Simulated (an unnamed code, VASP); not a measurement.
**CdF2 in VASP and in the unnamed code**

```
Cd F
1.0
     0.00000    2.51709    3.09588
     2.46325    0.00000    3.09588
     2.46325    2.51709    0.00000
Cd F
1 2
Direct
  0.00000 0.00000 0.00000
  0.25000 0.25000 0.25000
  0.75000 0.75000 0.75000
```

Change from the starting cell: strain +e along x and -e along y -0.0100, strain +e along z and -e/2 along x and y +0.1500.

Alike in both runs: task single point; functional PBEsol; k mesh 8 × 8 × 8; occupations gaussian, width 0.05 eV; no spin polarisation.

|  | VASP | unnamed code |
| --- | --- | --- |
| version | VASP 6.6.1 | unnamed code |
| potentials or method | VASP PAW PBE potentials, release 64 (Cd, F) | scalar-relativistic, plane waves, PAW |
| plane-wave cutoff (eV) | 520 | 520 |
| valence electrons in the cell | 26 | 34 |

The unnamed code gave:

| Quantity | Value |
| --- | --- |
| gap on the k mesh at the Fermi level (eV) | 2.01 |
| least direct gap on the mesh (eV) | 2.57 |
| pressure (GPa) | 1.0 |
| traceless stress, the component that is largest in VASP (GPa) | -17.55 |

Problem. Estimate VASP's values.

Solution. gap on the k mesh at the Fermi level (eV): 1.97; least direct gap on the mesh (eV): 2.53; pressure (GPa): 1.8; traceless stress, the component that is largest in VASP (GPa): -17.28.

VASP's potentials were made for PBE, not for PBEsol. With one functional, cell and mesh, what is left measures potentials, basis and numerics. VASP's potentials hold 26 valence electrons a cell and the unnamed code's 34, so a difference there can come from the potentials and not from the codes.

Time and hardware:

|  | VASP | unnamed code |
| --- | --- | --- |
| wall time | not given | 4.5 s |
| run on | 1 core | 1 thread |
| processor | virtual AMD Turin | Arm Neoverse V1 |
| launch command | `mpirun -np 1 vasp_std > vasp.out` | `dft run input.yaml --threads 1 --pin off --max-ram 2048MiB --backend cpu --events-out ev --progress --plain --runs-dir out` |

Each time is that of a single run on a host shared with other jobs, which can slow it. A time includes anything else that the run computed. The unnamed code was a development build.
